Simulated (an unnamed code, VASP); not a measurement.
Rh in VASP and in the unnamed code

```
CELL_PARAMETERS angstrom
0.00000 1.92057 1.90155
1.90155 0.00000 1.90155
1.90155 1.92057 0.00000
ATOMIC_POSITIONS crystal
Rh 0.00000 0.00000 0.00000
```

Change from the starting cell: strain +0.0100 x Voigt [0, 1, 0, 0, 0, 0], atoms carried along.

Alike in both runs: task single point; functional r2SCAN; k mesh 22 × 22 × 22; occupations gaussian, width 0.15 eV; no spin polarisation.

|  | VASP | unnamed code |
| --- | --- | --- |
| version | VASP 6.6.1 | unnamed code |
| potentials or method | VASP PAW PBE potentials, release 64 (Rh_pv) | scalar-relativistic, plane waves, PAW |
| plane-wave cutoff (eV) | 520 | 500 |
| valence electrons in the cell | 15 | 17 |

VASP gave:

* gap on the k mesh at the Fermi level (eV): none
* pressure (GPa): -2.2
* traceless stress, the component that is largest in VASP (GPa): -1.59

Problem. Estimate the unnamed code's values.

Solution. gap on the k mesh at the Fermi level (eV): none; pressure (GPa): -3.3; traceless stress, the component that is largest in VASP (GPa): -1.58.

VASP's potentials were made for PBE, not for r2SCAN. A gap of «none» marks a metal or a gap that the smearing closes. The functional is the same, so the differences come from potentials, cutoffs and numerics. VASP's potentials hold 15 valence electrons a cell and the unnamed code's 17, so a difference there can come from the potentials and not from the codes.

Cost of the runs:

|  | VASP | unnamed code |
| --- | --- | --- |
| wall time | not given | 25 s |
| run on | 1 core | 1 thread |
| processor | Intel Xeon 6975P-C (Granite Rapids) | Arm Neoverse V1 |
| launch command | `mpirun -np 1 vasp_std > vasp.out` | `dft run input.yaml --threads 1 --pin off --max-ram 2560MiB --backend cpu --events-out ev --progress --plain --runs-dir out` |

Each time is that of a single run on a host shared with other jobs, which can slow it. A run may also have computed things that aren't shown. The unnamed code was a development build. These times show the scale of the cost.
